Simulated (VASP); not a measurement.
# Sn in VASP: settings compared, part 2 of 3

VASP 6.6.1. The steps go on from the part before.

## (3) Single point, PBEsol

INCAR reads:

```
SYSTEM = Sn
PREC = Accurate
ENCUT = 400
EDIFF = 1E-6
ISMEAR = -1
SIGMA = 0.05
LREAL = .FALSE.
LASPH = .TRUE.
NELM = 120
ALGO = Normal
ISIF = 2
LWAVE = .FALSE.
LCHARG = .FALSE.
GGA = PS
NBANDS = 51
GGA_COMPAT = .FALSE.
```

KPOINTS reads:

```
Automatic mesh
0
G
  6 6 3
  0 0 0
```

POSCAR reads:

```
Sn
1.0
    3.2697510000     -3.2697510000      0.0000000000
    0.0000000000      3.2697510000     -3.2697510000
    6.5120037167      6.5120037167      6.5120037167
Sn
6
Direct
    0.0000000000      0.0000000000      0.9995100000
    0.0000000000      0.0000000000      0.2504900000
    0.3333330000      0.6666670000      0.3328430000
    0.3333330000      0.6666670000      0.5838240000
    0.6666670000      0.3333330000      0.6661760000
    0.6666670000      0.3333330000      0.9171570000
```

Potentials or basis: VASP PAW PBE potentials, release 64 (Sn_d).

Started as:

```bash
cat potpaw_PBE.64/Sn_d/POTCAR > POTCAR
mpirun -np 1 vasp_std > vasp.out
```

OUTCAR:

```text
SYSTEM = Sn
   PREC = Accurate
   ENCUT = 400
   EDIFF = 1E-6
   ISMEAR = -1
   LREAL = .FALSE.
   LASPH = .TRUE.
   NELM = 120
   ISIF = 2
   GGA = PS

 ion  position               nearest neighbor table
   1  0.000  0.000  1.000-   6 2.83   6 2.83   6 2.83   2 2.83
   2  0.000  0.000  0.250-   3 2.83   3 2.83   3 2.83   1 2.83
   3  0.333  0.667  0.333-   2 2.83   2 2.83   2 2.83   4 2.83
   4  0.333  0.667  0.584-   5 2.83   5 2.83   5 2.83   3 2.83
   5  0.667  0.333  0.666-   4 2.83   4 2.83   4 2.83   6 2.83
   6  0.667  0.333  0.917-   1 2.83   1 2.83   1 2.83   5 2.83

  LATTYP: Found a hexagonal cell.
 ALAT       =     4.6241262098
 C/A-ratio  =     2.4391897593

  Lattice vectors:

 A1 = (   3.2697510000,  -3.2697510000,   0.0000000000)
 A2 = (   0.0000000000,   3.2697510000,  -3.2697510000)
 A3 = (   6.5120037167,   6.5120037167,   6.5120037167)

Analysis of symmetry for initial positions (statically):
=====================================================================
 Subroutine PRICEL returns following result:

  LATTYP: Found a trigonal (rhomboedric) cell.
 ALAT       =     4.6111678937
 COS(alpha) =     0.4971861016

  Lattice vectors:

 A1 = (   3.2605816450,  -0.0091660853,   3.2605816450)
 A2 = (   3.2605816450,   3.2605849147,  -0.0091693550)
 A3 = (  -0.0091595733,   3.2605848872,   3.2605914267)

   3 primitive cells build up your supercell.

 Routine SETGRP: Setting up the symmetry group for a
 hexagonal supercell.

 Subroutine GETGRP returns: Found 12 space group operations
 (whereof  6 operations were pure point group operations)
 out of a pool of 24 trial point group operations.

The static configuration has the point symmetry C_3v.
 The point group associated with its full space group is D_3d.

Analysis of symmetry for dynamics (positions and initial velocities):
=====================================================================
 Subroutine PRICEL returns following result:

  LATTYP: Found a trigonal (rhomboedric) cell.
 ALAT       =     4.6111678937
 COS(alpha) =     0.4971861016

  Lattice vectors:

 A1 = (   3.2605816450,  -0.0091660853,   3.2605816450)
 A2 = (   3.2605816450,   3.2605849147,  -0.0091693550)
 A3 = (  -0.0091595733,   3.2605848872,   3.2605914267)

   3 primitive cells build up your supercell.

 Routine SETGRP: Setting up the symmetry group for a
 hexagonal supercell.

 Subroutine GETGRP returns: Found 12 space group operations
 (whereof  6 operations were pure point group operations)
 out of a pool of 24 trial point group operations.

The dynamic configuration has the point symmetry C_3v.
 The point group associated with its full space group is D_3d.

 Subroutine INISYM returns: Found 12 space group operations
 (whereof  6 operations are pure point group operations),
 and found     3 'primitive' translations

----------------------------------------------------------------------------------------

                                     Primitive cell

  volume of cell :      69.6215

[... 35 lines left out ...]
  Shift w.r.t. Gamma in fractional coordinates (k-lattice)
     0.000000000  0.000000000  0.000000000

 Subroutine IBZKPT returns following result:
 ===========================================

 Found     17 irreducible k-points:

 Following reciprocal coordinates:
            Coordinates               Weight
  0.000000  0.000000  0.000000      1.000000
  0.166667  0.000000  0.000000      6.000000
  0.333333  0.000000  0.000000      6.000000
  0.500000  0.000000  0.000000      3.000000
  0.166667  0.166667  0.000000      6.000000
  0.333333  0.166667  0.000000     12.000000
[... 9 lines left out ...]
 -0.166667  0.500000  0.333333     12.000000
  0.333333  0.333333  0.333333      4.000000
   k-points           NKPTS =     17   k-points in BZ     NKDIM =     17   number of bands    NBANDS=     51
   number of dos      NEDOS =    301   number of ions     NIONS =      6
   total plane-waves  NPLWV =  72000
   dimension x,y,z NGX =    30 NGY =   30 NGZ =   80
   dimension x,y,z NGXF=    60 NGYF=   60 NGZF=  160
   ions per type =               6
   NGX,Y,Z   is equivalent  to a cutoff of  10.79, 10.79, 11.79 a.u.
   NGXF,Y,Z  is equivalent  to a cutoff of  21.57, 21.57, 23.58 a.u.
 SYSTEM =  Sn
   PREC   = accura    normal or accurate (medium, high low for compatibility)
   ISTART =      0    job   : 0-new  1-cont  2-samecut
   ICHARG =      2    charge: 1-file 2-atom 10-const
   ISPIN  =      1    spin polarized calculation?
   LNONCOLLINEAR =      F non collinear calculations
   LSORBIT =      F    spin-orbit coupling
   LASPH  =      T    aspherical Exc in radial PAW
   ENCUT  =  400.0 eV  29.40 Ry    5.42 a.u.   7.54  7.54 18.39*2*pi/ulx,y,z
   NELM   =    120;   NELMIN=  2; NELMDL= -5     # of ELM steps
   EDIFF  = 0.1E-05   stopping-criterion for ELM
   LREAL  =      F    real-space projection
   EDIFFG = 0.1E-04   stopping-criterion for IOM
   NSW    =      0    number of steps for IOM
   IBRION =     -1    ionic relax: 0-MD 1-quasi-New 2-CG
   NFREE  =      0    steps in history (QN), initial steepest desc. (CG)
   ISIF   =      2    stress and relaxation
   ISYM   =      2    0-nonsym 1-usesym 2-fastsym
   POTIM  = 0.5000    time-step for ionic-motion
   TEBEG  =    0.0;   TEEND  =   0.0 temperature during run
   PSTRESS=    0.0 pullay stress
   NELECT =      84.0000    total number of electrons
   NUPDOWN=      -1.0000    fix difference up-down
   EMIN   =  10.00;   EMAX   =-10.00  energy-range for DOS
   EFERMI =   0.00;   METHOD = LEGACY
   ISMEAR =    -1;   SIGMA  =   0.05  broadening in eV -4-tet -1-fermi 0-gaus
   EFERMI_NEDOS =   21; number of points for ismear=-14 and -15
   IALGO  =     38    algorithm
   IMIX   =      4    mixing-type and parameters
     AMIX     =   0.40;   BMIX     =  1.00
     AMIX_MAG =   1.60;   BMIX_MAG =  1.00
  volume/ion in A,a.u.               =      34.81       234.91
  Fermi-wavevector in a.u.,A,eV,Ry     =   1.208406  2.283556 19.867837  1.460245
  Thomas-Fermi vector in A             =   2.344015
   LORBIT       =      0    0 simple, 1 ext, 2 COOP (PROOUT), +10 PAW based schemes
   GGA     = PS    functional components
   LHFCALC =     F    Hartree Fock is set to
   AEXX    =    0.0000 exact exchange contribution
   IVDW    =     0    specifies the selected vdW correction
   LEPSILON=     F    determine dielectric tensor
   LRPA    =     F    only Hartree local field effects (RPA)
 non-spin polarized calculation
  energy-cutoff  :      400.00
  volume of cell :      208.86
 maximum number of plane-waves:      3819
   NGX = 15   NGY = 15   NGZ = 37

 number of electron      84.0000088 magnetization

 Free energy of the ion-electron system (eV)
  ---------------------------------------------------
  ext. energy  EPLUGINS =         0.00000000
  ---------------------------------------------------
  free energy    TOTEN  =       -25.34799756 eV

  energy without entropy =      -25.34286691  energy(sigma->0) =      -25.34543224

 E-fermi :   5.2416     XC(G=0):  -8.9818

 val. band max:        5.1685219520   @ k =   0.0000   0.0000   0.3333
 cond. band min:       5.3243886155   @ k =   0.0000   0.0000   0.0000
 fundamental gap:      0.1558666635
 Fermi energy:         5.2415649570

 k-point     1 :       0.0000    0.0000    0.0000
  band No.  band energies     occupation
      1     -16.2946      2.00000
      2     -16.2946      2.00000
      3     -16.2946      2.00000
      4     -16.2946      2.00000
      5     -16.2693      2.00000
      6     -16.2647      2.00000
[... 907 lines left out ...]
     50      10.0243      0.00000
     51      10.0248      0.00000

------------------------ aborting loop because EDIFF is reached ----------------------------------------

  FORCE on cell =-STRESS in cart. coord.  units (eV):
  Direction    XX          YY          ZZ          XY          YZ          ZX
  --------------------------------------------------------------------------------------
  -------------------------------------------------------------------------------------
  Total        0.2074789      0.2074789      0.2074789     -0.1320517     -0.1320517     -0.1320517
  in kB        1.5915459      1.5915459      1.5915459     -1.0129529     -1.0129529     -1.0129529
  external PRESSURE =       1.5915459 kB  Pullay stress =       0.0000000 kB

 VOLUME and BASIS-vectors are now :
 -----------------------------------------------------------------------------
  energy-cutoff  :      400.00
  volume of cell :      208.86
      direct lattice vectors                 reciprocal lattice vectors
     3.269751000 -3.269751000  0.000000000     0.203889124 -0.101944562 -0.101944562
     0.000000000  3.269751000 -3.269751000     0.101944562  0.101944562 -0.203889124
     6.512003717  6.512003717  6.512003717     0.051187522  0.051187522  0.051187522

 POSITION                                       TOTAL-FORCE (eV/Angst)
 -----------------------------------------------------------------------------------
      6.50881      6.50881      6.50881         0.003680      0.003680      0.003680
      1.63119      1.63119      1.63119        -0.003680     -0.003680     -0.003680
      3.25739      3.25739     -0.01236         0.003680      0.003680      0.003680
      4.89178      4.89178      1.62203        -0.003680     -0.003680     -0.003680
      6.51798      3.24822      3.24822         0.003680      0.003680      0.003680
      8.15236      4.88261      4.88261        -0.003680     -0.003680     -0.003680
 -----------------------------------------------------------------------------------
    total drift:                                0.000000      0.000000      0.000000

  FREE ENERGIE OF THE ION-ELECTRON SYSTEM (eV)
  ---------------------------------------------------
  free  energy   TOTEN  =       -25.3479975595 eV

  energy  without entropy=      -25.3428669141  energy(sigma->0) =      -25.34543224
```

OSZICAR:

```text
N       E                     dE             d eps       ncg     rms          rms(c)
DAV:   1     0.846699979812E+03    0.84670E+03   -0.36494E+04  1809   0.207E+03
DAV:   2     0.106827523533E+03   -0.73987E+03   -0.72547E+03  1742   0.574E+02
DAV:   3    -0.185482172961E+02   -0.12538E+03   -0.12337E+03  1955   0.208E+02
DAV:   4    -0.254392213682E+02   -0.68910E+01   -0.68543E+01  1963   0.559E+01
DAV:   5    -0.256467021127E+02   -0.20748E+00   -0.20736E+00  2470   0.958E+00    0.549E+00
DAV:   6    -0.254432402821E+02    0.20346E+00   -0.15769E-01  2309   0.330E+00    0.315E+00
DAV:   7    -0.253439472058E+02    0.99293E-01   -0.18047E-01  1894   0.311E+00    0.293E-01
DAV:   8    -0.253472316982E+02   -0.32845E-02   -0.25610E-02  1928   0.138E+00    0.860E-02
DAV:   9    -0.253478364020E+02   -0.60470E-03   -0.10714E-03  2488   0.190E-01    0.427E-02
DAV:  10    -0.253479887810E+02   -0.15238E-03   -0.19255E-04  1895   0.700E-02    0.752E-03
DAV:  11    -0.253479956826E+02   -0.69015E-05   -0.10070E-05  1611   0.160E-02    0.444E-03
DAV:  12    -0.253479976933E+02   -0.20107E-05   -0.46014E-06  1461   0.132E-02    0.201E-03
DAV:  13    -0.253479975595E+02    0.13376E-06   -0.47593E-07  1074   0.733E-03
   1 F= -.25347998E+02 E0= -.25345432E+02  d E =-.513065E-02
```

stdout:

```text
POSCAR found type information on POSCAR Sn
 POSCAR found :  1 types and       6 ions
 scaLAPACK will be used
 -----------------------------------------------------------------------------
|                                                                             |
|                                                                             |
|     You enforced a specific xc type in the INCAR file but a different       |
|     I HOPE YOU KNOW WHAT YOU ARE DOING!                                     |
|                                                                             |
 -----------------------------------------------------------------------------

 LDA part: xc-table for (Slater+PW92), standard interpolation
 POSCAR, INCAR and KPOINTS ok, starting setup
 FFT: planning ... GRIDC
 FFT: planning ... GRID_SOFT
 FFT: planning ... GRID
 WAVECAR not read
 entering main loop
```

It took 3.9 min on 1 thread of Intel Xeon 8259CL, shared host; peak memory 0.29 GiB.

Results:

```
Free energy            : -25.3480 eV
Pressure               : 0.2 GPa
Largest force          : 0.006 eV/Å
Band gap on the k mesh : zero (bands 42 and 43 overlap by 0.16 eV)
```

Forces on the atoms (eV/Å):
```
Sn   0.004  0.004  0.004
Sn  -0.004 -0.004 -0.004
Sn   0.004  0.004  0.004
Sn  -0.004 -0.004 -0.004
Sn   0.004  0.004  0.004
Sn  -0.004 -0.004 -0.004
```

Stress tensor (GPa, compression positive):
```
 0.16 -0.10 -0.10
-0.10  0.16 -0.10
-0.10 -0.10  0.16
```

Caveat: the PAW data sets were made with another functional, which shifts forces and pressure a little; spin-orbit coupling is left out, which moves the levels of the heavy elements.

## (4) Single point, PBEsol

INCAR reads:

```
PREC = Accurate
ENCUT = 400
EDIFF = 1E-6
ISMEAR = -1
SIGMA = 0.05
LREAL = F
LASPH = T
NELM = 120
ALGO = Normal
ISIF = 2
LWAVE = F
LCHARG = T
GGA = PS
LELF = T
LVHAR = T
NBANDS = 51
GGA_COMPAT = F
```

KPOINTS reads:

```
regular mesh
0
Gamma
  6 6 3
```

POSCAR is that of step 3.

Started as:

```bash
cat potpaw_PBE.64/Sn_d/POTCAR > POTCAR
mpirun -np 1 vasp_std > vasp.out
```

Wall time 4.1 min (1 thread of Intel Xeon 8259CL, shared host); peak memory 0.29 GiB.

The run converged. Its results:

| Item | Value |
| --- | --- |
| Free energy | -25.3480 eV |
| Pressure | 0.2 GPa |
| Largest force | 0.006 eV/Å |
| Band gap on the k mesh | zero (bands 42 and 43 overlap by 0.16 eV) |

Forces on the atoms (eV/Å):
```
Sn   0.004  0.004  0.004
Sn  -0.004 -0.004 -0.004
Sn   0.004  0.004  0.004
Sn  -0.004 -0.004 -0.004
Sn   0.004  0.004  0.004
Sn  -0.004 -0.004 -0.004
```

Stress tensor (GPa, compression positive):
```
 0.16 -0.10 -0.10
-0.10  0.16 -0.10
-0.10 -0.10  0.16
```

Levels at points of the mesh, in eV from the Fermi level:
```tsv
k point	band 38	band 39	band 40	band 41	band 42	band 43	band 44	band 45	band 46	band 47
(0.00, 0.00, 0.00)	-0.85	-0.85	-0.77	0.08	0.08	0.12	0.12	0.18	2.20	2.20
(0.50, 0.00, 0.00)	-2.38	-2.37	-2.34	-1.49	-1.49	0.81	0.86	1.29	1.29	3.14
```

Caveat: the PAW data sets were made with another functional, which shifts forces and pressure a little; spin-orbit coupling is left out, which moves the levels of the heavy elements.

(Continued in part 3 of 3.)

The gap in the log of VASP goes by the Fermi energy; the results here count the filled bands.